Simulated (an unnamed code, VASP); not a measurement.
# One calculation of MnO, two programs

```
Mn O
1.0
     0.00000    2.22391    2.22391
     2.22391    0.00000    2.22391
     2.22391    2.22391    0.00000
Mn O
1 1
Direct
  0.00000 0.00000 0.00000
  0.50000 0.50000 0.50000
```

Alike in both runs: task relaxation of cell and atoms; functional B3LYP; k mesh 5 × 5 × 5; occupations fermi-dirac, width 0.05 eV; collinear spin.

```csv
,VASP,unnamed code
version,VASP 6.6.1,unnamed code
potentials or method,"VASP PAW PBE potentials, release 64 (Mn_pv, O)",unnamed-code PAW
plane-wave cutoff (eV),600,420
valence electrons in the cell,19,21
```

The unnamed code gave:

- gap on the k mesh at the Fermi level, each at its own relaxed structure (eV): 1.97
- net moment per atom (μB): 2.50
- size of the moment on the site where the two differ most (μB): 4.31
- relaxed volume (Å³/atom): 11.36
- relaxed length of the cell vector where the two differ most in proportion (Å): 3.179

What did VASP give for the same quantities?

gap on the k mesh at the Fermi level, each at its own relaxed structure (eV): 2.03; net moment per atom (μB): 2.50; size of the moment on the site where the two differ most (μB): 4.56; relaxed volume (Å³/atom): 11.38; relaxed length of the cell vector where the two differ most in proportion (Å): 3.181.

VASP's potentials were made for PBE, not for B3LYP. Site moments also hang on the region over which each program counts them. VASP's potentials hold 19 valence electrons a cell and the unnamed code's 21, so a difference there can come from the potentials and not from the codes.

The k mesh is coarse, so the values compare programs but aren't converged. Noted on the unnamed code's run: the magnetic or orbital state may not be the lowest; odd divisions of the mesh miss points on the zone boundary, where band edges often lie, so the gap on the mesh can be too wide; the plane-wave basis is chosen anew once the cell has moved, so the energies of steps on either side of that aren't comparable.

How long it took:

- unnamed code: 51 s of wall time on 2 threads of an Intel Xeon 6975P-C (Granite Rapids), started by `dft run input.yaml --threads 2 --pin off --max-ram 5632MiB --backend cpu --events-out ev --progress --plain --runs-dir out`.

Each run was timed once on a shared host, so it is rough. The unnamed code's time covers its whole relaxation, of 6 steps. The unnamed code was a development build. These times show the scale of the cost.
